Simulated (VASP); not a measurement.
# Cu (Fm-3m) in VASP: notebook

Aim: see how the results for Cu move with the level of theory and the settings. Levels: HSE06, LDA. Tasks: single point.

All numbers are computed with VASP 6.6.1; they aren't measurements. Logs are shortened: lines on timing, memory, paths and dates and some standing lists are left out, and cuts for length are marked.

## 1. The cell of the first run

Symmetry: Fm-3m, No. 225, cubic system. Conventional cell: a = 3.630 Å, b = 3.630 Å, c = 3.630 Å, α = 90.00°, β = 90.00°, γ = 90.00°. Cu (site symmetry m-3m) has 12 Cu at 2.57 Å within 3.4 Å.

## 2. Single point, HSE06

POSCAR

```
Cu
1.0
    0.0000000000      1.8148091264      1.8148091264
    1.8148091264      0.0000000000      1.8148091264
    1.8148091264      1.8148091264      0.0000000000
Cu
1
Direct
    0.0000000000      0.0000000000      0.0000000000
```

INCAR.step1

```
PREC = Accurate
ENCUT = 520
EDIFF = 1E-5
ISMEAR = -1
SIGMA = 0.05
LREAL = False
LASPH = True
NELM = 100
ALGO = Normal
ISIF = 2
LWAVE = True
LCHARG = False
NBANDS = 12
GGA = PE
KPAR = 4
```

INCAR.step2

```
PREC = Accurate
ENCUT = 520
EDIFF = 1E-6
ISMEAR = -1
SIGMA = 0.05
LREAL = False
LASPH = True
NELM = 100
ALGO = Normal
ISIF = 2
LWAVE = False
LCHARG = False
GGA = PE
LHFCALC = True
HFSCREEN = 0.2079
PRECFOCK = Normal
NBANDS = 12
ISTART = 1
KPAR = 4
```

KPOINTS

```
Automatic mesh
0
Gamma
  10 10 10
```

Potentials or basis: VASP PAW PBE potentials, release 64 (Cu).

The run is started by

```
cat potpaw_PBE.64/Cu/POTCAR > POTCAR
cp INCAR.step1 INCAR
mpirun -np 4 vasp_std > vasp.out
cp INCAR.step2 INCAR
mpirun -np 4 vasp_std > vasp.out
```

OUTCAR:

```text
PREC = Accurate
   ENCUT = 520
   EDIFF = 1E-6
   ISMEAR = -1
   LREAL = False
   LASPH = True
   NELM = 100
   ISIF = 2
   GGA = PE
   LHFCALC = True
   HFSCREEN = 0.2079
   PRECFOCK = Normal
   ISTART = 1

 ion  position               nearest neighbor table
   1  0.000  0.000  0.000-

  LATTYP: Found a face centered cubic cell.
 ALAT       =     3.6296182528

  Lattice vectors:

 A1 = (   0.0000000000,   1.8148091264,   1.8148091264)
 A2 = (   1.8148091264,   0.0000000000,   1.8148091264)
 A3 = (   1.8148091264,   1.8148091264,   0.0000000000)

Analysis of symmetry for initial positions (statically):
=====================================================================
 Subroutine PRICEL returns:
 Original cell was already a primitive cell.

 Routine SETGRP: Setting up the symmetry group for a
 face centered cubic supercell.

 Subroutine GETGRP returns: Found 48 space group operations
 (whereof 48 operations were pure point group operations)
 out of a pool of 48 trial point group operations.

The static configuration has the point symmetry O_h .

Analysis of symmetry for dynamics (positions and initial velocities):
=====================================================================
 Subroutine PRICEL returns:
 Original cell was already a primitive cell.

 Routine SETGRP: Setting up the symmetry group for a
 face centered cubic supercell.

 Subroutine GETGRP returns: Found 48 space group operations
 (whereof 48 operations were pure point group operations)
 out of a pool of 48 trial point group operations.

The dynamic configuration has the point symmetry O_h .

 Subroutine INISYM returns: Found 48 space group operations
 (whereof 48 operations are pure point group operations),
 and found     1 'primitive' translations

----------------------------------------------------------------------------------------

                                     Primitive cell

  volume of cell :      11.9543

  direct lattice vectors                    reciprocal lattice vectors
     0.000000000  1.814809126  1.814809126    -0.275511068  0.275511068  0.275511068
     1.814809126  0.000000000  1.814809126     0.275511068 -0.275511068  0.275511068
     1.814809126  1.814809126  0.000000000     0.275511068  0.275511068 -0.275511068

  length of vectors
     2.566527680  2.566527680  2.566527680     0.477199167  0.477199167  0.477199167

  position of ions in fractional coordinates (direct lattice)
     0.000000000  0.000000000  0.000000000

  ion indices of the primitive-cell ions
   primitive index   ion index
                 1           1

----------------------------------------------------------------------------------------

 KPOINTS: Automatic mesh

Automatic generation of k-mesh.
 Grid dimensions read from file:
 generate k-points for:   10   10   10

 Generating k-lattice:

  Cartesian coordinates                     Fractional coordinates (reciprocal lattice)
    -0.027551107  0.027551107  0.027551107     0.100000000  0.000000000  0.000000000
     0.027551107 -0.027551107  0.027551107     0.000000000  0.100000000  0.000000000
     0.027551107  0.027551107 -0.027551107     0.000000000  0.000000000  0.100000000

  Length of vectors
     0.047719917  0.047719917  0.047719917

  Shift w.r.t. Gamma in fractional coordinates (k-lattice)
     0.000000000  0.000000000  0.000000000

 Subroutine IBZKPT returns following result:
 ===========================================

 Found     47 irreducible k-points:

 Following reciprocal coordinates:
            Coordinates               Weight
  0.000000  0.000000  0.000000      1.000000
  0.100000  0.000000  0.000000      8.000000
  0.200000  0.000000  0.000000      8.000000
  0.300000  0.000000  0.000000      8.000000
  0.400000  0.000000  0.000000      8.000000
  0.500000  0.000000  0.000000      4.000000
[... 16 lines left out ...]
  0.300000  0.300000  0.000000      6.000000
  0.400000  0.300000  0.000000     24.000000
 [... further k-points ...]
   k-points           NKPTS =     47   k-points in BZ     NKDIM =   1000   number of bands    NBANDS=     12
   number of dos      NEDOS =    301   number of ions     NIONS =      1
   total plane-waves  NPLWV =   8000
   dimension x,y,z NGX =    20 NGY =   20 NGZ =   20
   dimension x,y,z NGXF=    40 NGYF=   40 NGZF=   40
   ions per type =               1
   NGX,Y,Z   is equivalent  to a cutoff of  12.95, 12.95, 12.95 a.u.
   NGXF,Y,Z  is equivalent  to a cutoff of  25.91, 25.91, 25.91 a.u.
 SYSTEM =  unknown system
   PREC   = accura    normal or accurate (medium, high low for compatibility)
   ISTART =      1    job   : 0-new  1-cont  2-samecut
   ICHARG =      0    charge: 1-file 2-atom 10-const
   ISPIN  =      1    spin polarized calculation?
   LNONCOLLINEAR =      F non collinear calculations
   LSORBIT =      F    spin-orbit coupling
   LASPH  =      T    aspherical Exc in radial PAW
   ENCUT  =  520.0 eV  38.22 Ry    6.18 a.u.   4.77  4.77  4.77*2*pi/ulx,y,z
   NELM   =    100;   NELMIN=  2; NELMDL=  0     # of ELM steps
   EDIFF  = 0.1E-05   stopping-criterion for ELM
   LREAL  =      F    real-space projection
   EDIFFG = 0.1E-04   stopping-criterion for IOM
   NSW    =      0    number of steps for IOM
   IBRION =     -1    ionic relax: 0-MD 1-quasi-New 2-CG
   NFREE  =      0    steps in history (QN), initial steepest desc. (CG)
   ISIF   =      2    stress and relaxation
   ISYM   =      3    0-nonsym 1-usesym 2-fastsym
   POTIM  = 0.5000    time-step for ionic-motion
   TEBEG  =    0.0;   TEEND  =   0.0 temperature during run
   PSTRESS=    0.0 pullay stress
   NELECT =      11.0000    total number of electrons
   NUPDOWN=      -1.0000    fix difference up-down
   EMIN   =  10.00;   EMAX   =-10.00  energy-range for DOS
   EFERMI =   0.00;   METHOD = LEGACY
   ISMEAR =    -1;   SIGMA  =   0.05  broadening in eV -4-tet -1-fermi 0-gaus
   EFERMI_NEDOS =   21; number of points for ismear=-14 and -15
   IALGO  =     38    algorithm
   IMIX   =      1    mixing-type and parameters
     AMIX     =   0.40;   BMIX     =  1.00
     AMIX_MAG =   1.60;   BMIX_MAG =  1.00
  volume/ion in A,a.u.               =      11.95        80.67
  Fermi-wavevector in a.u.,A,eV,Ry     =   1.592324  3.009056 34.497513  2.535496
  Thomas-Fermi vector in A             =   2.690727
   LORBIT       =      0    0 simple, 1 ext, 2 COOP (PROOUT), +10 PAW based schemes
   GGA     = PE    functional components
   LHFCALC =     T    Hartree Fock is set to
   PRECFOCK=normal    Normal, Fast or Accurate (Low or Medium for compatibility)
   ENCUT4O =  -1.0   cutoff for four orbital integrals eV
   NKREDX  =     1    reduce k-point grid by
   NKREDY  =     1    reduce k-point grid by
   NKREDZ  =     1    reduce k-point grid by
   AEXX    =    0.2500 exact exchange contribution
   HFSCREEN=    0.2079 screening length (either q_TF or 0.3 A-1)
   HFSCREENC=   0.2079 screening length for correlation (either q_TF or 0.3 A-1)
   ENCUTFOCK=  -1.0 apply spherical cutoff to Coloumb kernel
   IVDW    =     0    specifies the selected vdW correction
   LEPSILON=     F    determine dielectric tensor
   LRPA    =     F    only Hartree local field effects (RPA)
 non-spin polarized calculation
  energy-cutoff  :      520.00
  volume of cell :       11.95
 maximum number of plane-waves:       332
  NGX = 16; NGY = 16; NGZ = 16

 number of electron      10.9999997 magnetization

 Free energy of the ion-electron system (eV)
  ---------------------------------------------------
  ext. energy  EPLUGINS =         0.00000000
  ---------------------------------------------------
  free energy    TOTEN  =        -3.63136576 eV

  energy without entropy =       -3.62923534  energy(sigma->0) =       -3.63030055

 E-fermi :   6.9314     XC(G=0): -10.2540

 val. band max:        6.7054266961   @ k =   0.4000   0.4000   0.0000
 cond. band min:       6.9772508844   @ k =   0.5000   0.1000   0.0000
 fundamental gap:      0.2718241882
 Fermi energy:         6.9314394651

 k-point     1 :       0.0000    0.0000    0.0000
  band No.  band energies     occupation
      1      -3.0378      2.00000
      2       2.7847      2.00000
      3       2.7847      2.00000
      4       2.7847      2.00000
      5       3.5878      2.00000
      6       3.5878      2.00000
      7      30.8835      0.00000
      8      33.8081      0.00000
      9      33.8081      0.00000
     10      33.8081      0.00000
     11      36.4224      0.00000
     12      36.4224      0.00000

 k-point     2 :       0.1000    0.0000    0.0000
  band No.  band energies     occupation
      1      -2.6327      2.00000
      2       2.7144      2.00000
      3       2.8552      2.00000
      4       2.8552      2.00000
      5       3.5678      2.00000
      6       3.5678      2.00000
      7      28.5411      0.00000
      8      31.7277      0.00000
      9      32.9472      0.00000
     10      32.9472      0.00000
     11      37.7445      0.00000
     12      37.7445      0.00000

 k-point     3 :       0.2000    0.0000    0.0000
  band No.  band energies     occupation
      1      -1.4839      2.00000
      2       2.6032      2.00000
      3       2.9494      2.00000
      4       2.9494      2.00000
      5       3.6172      2.00000
      6       3.6172      2.00000
      7      23.3475      0.00000
      8      31.1495      0.00000
      9      31.8652      0.00000
     10      31.8652      0.00000
     11      38.0482      0.00000
     12      38.2373      0.00000

 k-point     4 :       0.3000    0.0000    0.0000
  band No.  band energies     occupation
      1       0.0051      2.00000
      2       2.8836      2.00000
      3       2.8836      2.00000
      4       2.9051      2.00000
      5       3.8848      2.00000
      6       3.8848      2.00000
      7      18.3534      0.00000
      8      30.3326      0.00000
      9      31.1511      0.00000
     10      31.1511      0.00000
     11      35.9689      0.00000
     12      35.9689      0.00000

 k-point     5 :       0.4000    0.0000    0.0000
  band No.  band energies     occupation
      1       0.7484      2.00000
      2       2.7677      2.00000
      3       2.7677      2.00000
      4       4.1865      2.00000
      5       4.1865      2.00000
      6       4.5895      2.00000
      7      13.9896      0.00000
      8      29.5923      0.00000
      9      30.8088      0.00000
     10      30.8089      0.00000
     11      34.2726      0.00000
     12      34.2726      0.00000
[... 228 lines left out ...]
      1       1.4565      2.00000
      2       2.4910      2.00000
      3       2.5785      2.00000
      4       3.1776      2.00000
      5       3.8080      2.00000
      6       6.4434      1.99988
      7      16.3492      0.00000
      8      21.0062      0.00000
      9      29.1773      0.00000
     10      30.0964      0.00000
     11      38.3350      0.00000
     12      38.5388      0.00000

 k-point    22 :      -0.2000    0.2000    0.0000
  band No.  band energies     occupation
      1       0.6142      2.00000
      2       2.3120      2.00000
      3       2.7610      2.00000
      4       3.2590      2.00000
      5       3.4247      2.00000
      6       4.8641      2.00000
      7      20.6669      0.00000
      8      21.5186      0.00000
      9      31.8006      0.00000
     10      31.9071      0.00000
     11      36.3995      0.00000
     12      38.5074      0.00000

 k-point    23 :       0.3000    0.3000    0.0000
  band No.  band energies     occupation
      1       0.6364      2.00000
      2       1.8137      2.00000
      3       3.8069      2.00000
      4       3.8069      2.00000
      5       3.8692      2.00000
      6       3.9887      2.00000
      7      23.8944      0.00000
      8      24.1972      0.00000
      9      24.1972      0.00000
     10      26.8995      0.00000
     11      29.9200      0.00000
     12      47.5099      0.00000

 k-point    24 :       0.4000    0.3000    0.0000
  band No.  band energies     occupation
      1       1.0520      2.00000
      2       1.6806      2.00000
      3       3.5916      2.00000
      4       3.8160      2.00000
      5       4.2531      2.00000
      6       5.7213      2.00000
      7      20.4408      0.00000
      8      21.3220      0.00000
      9      23.3631      0.00000
     10      27.5287      0.00000
     11      31.3387      0.00000
     12      46.2425      0.00000

 [... further k-points ...]

------------------------ aborting loop because EDIFF is reached ----------------------------------------

  FORCE on cell =-STRESS in cart. coord.  units (eV):
  Direction    XX          YY          ZZ          XY          YZ          ZX
  --------------------------------------------------------------------------------------
  -------------------------------------------------------------------------------------
  Total        0.0390158      0.0390158      0.0390158      0.0000000      0.0000000      0.0000000
  in kB        5.2291116      5.2291116      5.2291116      0.0000000      0.0000000      0.0000000
  external PRESSURE =       5.2291116 kB  Pullay stress =       0.0000000 kB

 VOLUME and BASIS-vectors are now :
 -----------------------------------------------------------------------------
  energy-cutoff  :      520.00
  volume of cell :       11.95
      direct lattice vectors                 reciprocal lattice vectors
     0.000000000  1.814809126  1.814809126    -0.275511068  0.275511068  0.275511068
     1.814809126  0.000000000  1.814809126     0.275511068 -0.275511068  0.275511068
     1.814809126  1.814809126  0.000000000     0.275511068  0.275511068 -0.275511068

 POSITION                                       TOTAL-FORCE (eV/Angst)
 -----------------------------------------------------------------------------------
      0.00000      0.00000      0.00000        -0.000000     -0.000000     -0.000000
 -----------------------------------------------------------------------------------
    total drift:                                0.000003      0.000004      0.000004

  FREE ENERGIE OF THE ION-ELECTRON SYSTEM (eV)
  ---------------------------------------------------
  free  energy   TOTEN  =        -3.6313657578 eV

  energy  without entropy=       -3.6292353433  energy(sigma->0) =       -3.63030055
```

Wall time 67 min (4 MPI ranks of AMD EPYC, shared host); peak memory 0.21 GiB.

What came out:

* Free energy: -3.6314 eV
* Pressure: 0.5 GPa
* Band gap on the k mesh: zero (an odd number of electrons rules out a gap without spin polarisation)

Levels at points of the mesh, in eV from the Fermi level:
| k point | band 3 | band 4 | band 5 | band 6 | band 7 | band 8 | band 9 | band 10 |
| --- | --- | --- | --- | --- | --- | --- | --- | --- |
| (0.00, 0.00, 0.00) | -4.15 | -4.15 | -3.34 | -3.34 | 23.95 | 26.88 | 26.88 | 26.88 |
| (0.50, 0.00, 0.00) | -4.21 | -2.62 | -2.62 | -0.69 | 4.67 | 22.37 | 23.80 | 23.80 |
| (0.50, 0.50, 0.00) | -2.73 | -2.41 | -2.41 | 2.23 | 8.27 | 14.50 | 14.50 | 19.13 |

Caveat: the PAW data sets were made with another functional, which shifts forces and pressure a little.

## 3. Single point, LDA

This run uses another cell than the first one, of 10.89 Å³/atom.

INCAR

```
PREC = Accurate
ENCUT = 820
EDIFF = 1E-6
ISMEAR = -1
SIGMA = 0.05
LREAL = F
LASPH = T
NELM = 120
ALGO = Normal
ISIF = 2
LWAVE = F
LCHARG = F
GGA = CA
NBANDS = 16
GGA_COMPAT = F
```

KPOINTS

```
Automatic mesh
0
Gamma
  18 18 18
```

POSCAR

```
Cu
1.0
    0.0000000000      1.7592099174      1.7592099174
    1.7592099174      0.0000000000      1.7592099174
    1.7592099174      1.7592099174      0.0000000000
Cu
1
Direct
    0.0000000000      0.0000000000      0.0000000000
```

Potentials or basis: VASP PAW LDA potentials, release 64 (Cu_sv_GW).

The run is started by

```
cat potpaw_LDA.64/Cu_sv_GW/POTCAR > POTCAR
mpirun -np 1 vasp_std > vasp.out
```

Wall time 26 s (1 thread of Intel Xeon Platinum 8488C (Sapphire Rapids), shared host); peak memory 0.2 GiB.

Results (log left out):

```
Free energy            : -4.8616 eV
Pressure               : -0.6 GPa
Band gap on the k mesh : zero (an odd number of electrons rules out a gap without spin polarisation)
```

Levels at points of the mesh, in eV from the Fermi level:
| k point | band 8 | band 9 | band 10 | band 11 | band 12 | band 13 |
| --- | --- | --- | --- | --- | --- | --- |
| (0.00, 0.00, 0.00) | -3.29 | -2.32 | -2.32 | 23.37 | 26.46 | 26.46 |
| (0.50, 0.00, 0.00) | -1.67 | -1.67 | -1.25 | 4.18 | 21.83 | 23.21 |
| (0.50, 0.50, 0.00) | -1.51 | -1.51 | 1.40 | 7.72 | 13.63 | 13.63 |

The gap in the log of VASP goes by the Fermi energy; the results here count the filled bands.